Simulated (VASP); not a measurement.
Runs of VASP 6.6.1 on Si4B. The structure is that of space group Pm-3m (No. 221), or close to it. The cells are those of the table. 

```tsv
task	cell	k mesh	gap on the mesh (eV)	pressure (GPa)	relaxed volume (Å³/atom)
single point	a = 4.540 Å, 5 atoms	8 × 8 × 8	none	-0.1	-
single point	a = 4.554 Å, 5 atoms	4 × 4 × 4	none	(a)	-
relaxation of cell and atoms	relaxed from a = 3.999 Å, 5 atoms	4 × 4 × 4	none	0.2	18.91
relaxation of cell and atoms	relaxed from a = 4.554 Å, 5 atoms	8 × 8 × 8	none	0.1	18.67
```

Alike in all rows: level PBE; potentials or basis VASP PAW PBE potentials, release 64 (Si, B); no spin polarisation; cutoff (eV) 500; smearing gaussian 0.1 eV.

Estimate the missing entries.

(a) 0.3.

Caveats: some runs use coarse meshes; an odd number of electrons without spin polarisation forces a metal; a magnetic or distorted state may lie lower; the volume moved by over 15 % at a fixed basis, so the end points are rough (at least some runs).

A gap of «none» marks levels without a gap at the run's occupations.

Wall times with 5 atoms in the input: PBE cell relaxation (2 runs), 30 to 41 s each; PBE single point (2 runs), 13 to 69 s each. They ran on one MPI rank of Intel Xeon (Emerald Rapids) or Intel Xeon 8481C. The times give a sense of scale, and aren't a controlled comparison. The hosts were shared, so the times are rough.
